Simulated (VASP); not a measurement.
Write the native input for VASP 6.6.1 that does the following.

| Quantity | Value |
| --- | --- |
| Task | single point |
| Functional | PBE |
| Potentials or basis | VASP PAW PBE potentials, release 64 (Zr_sv, Hf_pv, C) |
| Cutoff | 600 eV |
| k mesh | 4 × 4 × 4 |
| Occupations | gaussian, width 0.2 eV |
| Spin | no spin polarisation |
| Dipole correction | no |
| Further INCAR settings | ALGO = Normal; EDIFF = 1e-06; NBANDS = 31 |

The structure of Hf2ZrC3 lies in POSCAR:

```
Hf2ZrC3
1.0
    2.9316941218      1.6926143917      3.1351620499
   -2.9316941218      1.6926143917      3.1351620499
    0.0000000000     -3.3852287795      3.1351620520
Zr Hf C
1 2 3
Direct
    0.0000000000      0.0000000000      0.0000000000
    0.6906166704      0.6906166704      0.6906166704
    0.3093833296      0.3093833296      0.3093833296
    0.0000000000      0.5000000000      0.0000000000
    0.5000000000      0.0000000000      0.0000000000
    0.0000000000      0.0000000000      0.5000000000
```

The cell was generated, and may not be a known phase.

One way to write it, as run:

INCAR

```
SYSTEM = Hf2ZrC3
ALGO = Normal
EDIFF = 1E-6
ENCUT = 600
GGA = PE
GGA_COMPAT = .FALSE.
ISIF = 2
ISMEAR = 0
LASPH = .TRUE.
LCHARG = .FALSE.
LREAL = .FALSE.
LWAVE = .FALSE.
NBANDS = 31
NELM = 120
PREC = Accurate
SIGMA = 0.2
```

KPOINTS

```
k-points
0
G
  4 4 4
  0 0 0
```

Potentials or basis: VASP PAW PBE potentials, release 64 (Zr_sv, Hf_pv, C).

Launch:

```bash
$ cat potpaw_PBE.64/Zr_sv/POTCAR potpaw_PBE.64/Hf_pv/POTCAR potpaw_PBE.64/C/POTCAR > POTCAR
$ mpirun -np 1 vasp_std > vasp.out
```

Results of the run:

```
Pressure               : 0.2 GPa
Largest force          : 0.020 eV/Å
Band gap on the k mesh : zero (bands 22 and 23 overlap by 1.36 eV)
```

Caveat: spin-orbit coupling is left out, which moves the levels of the heavy elements.

Wall time 92 s on 1 thread of Intel Xeon 8481C, on a shared host, peak memory 0.26 GiB.
